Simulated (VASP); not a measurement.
Write the native input for VASP 6.6.1 that does the following.

- Task: single point
- Functional: r2SCAN
- Potentials or basis: VASP PAW PBE potentials, release 64 (Rb_sv, Ag, Br)
- Cutoff: 520 eV
- k mesh: 6 × 6 × 6
- Occupations: gaussian, width 0.01 eV
- Spin: no spin polarisation
- Dipole correction: no
- Further INCAR settings: ALGO = Normal; EDIFF = 1e-06; NBANDS = 25

The system is RbAgBr2.

```
Rb Ag Br
1.0
     2.19825    1.26916    7.24604
    -2.19825    1.26916    7.24604
     0.00000   -2.53832    7.24604
Rb Ag Br
1 1 2
Cartesian
  2.1982 1.2692 7.2460
  0.0000 0.0000 10.8691
  0.0000 0.0000 5.0761
  0.0000 0.0000 16.6620
```

One way to write it, as run:

POSCAR

```
RbAgBr2
1.0
    2.1982481122      1.2691591393      7.2460352932
   -2.1982481122      1.2691591393      7.2460352932
    0.0000000000     -2.5383182787      7.2460352932
Rb Ag Br
1 1 2
Direct
    1.0000000000      0.0000000000      0.0000000000
    0.5000000000      0.5000000000      0.5000000000
    0.2335097426      0.2335097426      0.2335097426
    0.7664902574      0.7664902574      0.7664902574
```

INCAR.step1

```
SYSTEM = RbAgBr2
ALGO = Normal ; EDIFF = 1E-4
ENCUT = 520 ; GGA = PE
ISMEAR = 0 ; LASPH = .TRUE.
LCHARG = .FALSE. ; LREAL = .FALSE.
LWAVE = .TRUE. ; NBANDS = 25
NELM = 60 ; PREC = Accurate
SIGMA = 0.01
```

INCAR.step2

```
SYSTEM = RbAgBr2
ALGO = Normal ; EDIFF = 1E-6
ENCUT = 520 ; ISIF = 2
ISMEAR = 0 ; ISTART = 1
LASPH = .TRUE. ; LCHARG = .FALSE.
LMIXTAU = .TRUE. ; LREAL = .FALSE.
LWAVE = .FALSE. ; METAGGA = R2SCAN
NBANDS = 25 ; NELM = 60
PREC = Accurate ; SIGMA = 0.01
```

KPOINTS

```
k-points
0
G
  6 6 6
  0 0 0
```

Potentials or basis: VASP PAW PBE potentials, release 64 (Rb_sv, Ag, Br).

Command:

```sh
$ cat potpaw_PBE.64/Rb_sv/POTCAR potpaw_PBE.64/Ag/POTCAR potpaw_PBE.64/Br/POTCAR > POTCAR
$ cp INCAR.step1 INCAR
$ mpirun -np 1 vasp_std > vasp.out
$ cp INCAR.step2 INCAR
$ mpirun -np 1 vasp_std > vasp.out
```

It gave:

The pressure is 0.9 GPa. The largest force is 0.021 eV/Å. The band gap on the k mesh is 2.74 eV (least direct gap 2.86 eV).

Caveat: the PAW data sets were made with another functional, which shifts forces and pressure a little.

It took 12 min on 1 thread of Oxide Virtual Turin-like Processor, with other jobs on the host, peak memory 0.57 GiB.
